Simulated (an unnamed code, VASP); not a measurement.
**C: VASP beside the unnamed code**

File INCAR:

```
SYSTEM = C
  PREC = Accurate
  ENCUT = 520
  EDIFF = 1E-6
  ISMEAR = 0
  SIGMA = 0.05
  LREAL = .False.
  LASPH = .True.
  NELM = 100
  ALGO = Normal
  ISIF = 2
  LWAVE = .False.
  LCHARG = .False.
  GGA = CA
  NBANDS = 11
```

The input KPOINTS:

```
regular mesh
0
Gamma
  12 12 12
  0 0 0
```

The input POSCAR:

```
C
1.0
    0.0000000000      1.7237118692      1.8529902594
    1.7237118692      0.0000000000      1.8529902594
    1.7237118692      1.7237118692      0.0000000000
C
2
Direct
    0.5000000000      0.5000000000      0.5000000000
    0.7500000000      0.7500000000      0.7500000000
```

Input for the unnamed code:

```yaml
crystal:
  lattice:
    - [0.0, 1.7237118692, 1.8529902594]
    - [1.7237118692, 0.0, 1.8529902594]
    - [1.7237118692, 1.7237118692, 0.0]
  atoms:
    - { symbol: C, position: [0.5, 0.5, 0.5] }
    - { symbol: C, position: [0.75, 0.75, 0.75] }
basis:
  ecutwfc: 520.0
kpoints:
  mp_grid: { grid: [12, 12, 12] }
hamiltonian:
  xc: lda
  pseudopotentials: { kind: paw, paw: { folder: soft_1 } }
scf:
  occupations: { method: gaussian, width: 0.05 }
output:
  forces: true
  stress: true
  eigenvalues: true
  write_density: true
  write_potential: true
  elf: true
  volumetric_format: npy
```

Alike in both runs: task single point; functional LDA; k mesh 12 × 12 × 12; occupations gaussian, width 0.05 eV; no spin polarisation.

|  | VASP | unnamed code |
| --- | --- | --- |
| version | VASP 6.6.1 | unnamed code |
| potentials or method | VASP PAW LDA potentials, release 64 (C), cutoff 520 eV | scalar-relativistic, plane waves, PAW |
| valence electrons in the cell | 8 | 8 |

```tsv
	VASP	unnamed code	unnamed code less VASP
gap on the k mesh at the Fermi level (eV)	3.28	3.28	+0.008
least direct gap on the mesh (eV)	4.98	4.98	-0.002
pressure (GPa)	1.8	0.1	-1.69
traceless stress, the component that is largest in VASP (GPa)	-49.36	-49.44	-0.075
```

LDA's correlation is that of Perdew and Zunger in VASP and of Perdew and Wang (1992) in the unnamed code.

Cost of the runs:

- unnamed code: 1.5 s of wall time on 1 thread of an Arm Neoverse V2, started by `dft run input.yaml --threads 1 --pin off --max-ram 2048MiB --backend cpu --events-out ev --progress --plain --runs-dir out`.

Each time is that of a single run on a host shared with other jobs, which can slow it. A run may also have computed things that aren't shown. The unnamed code was a development build. These times show the scale of the cost.
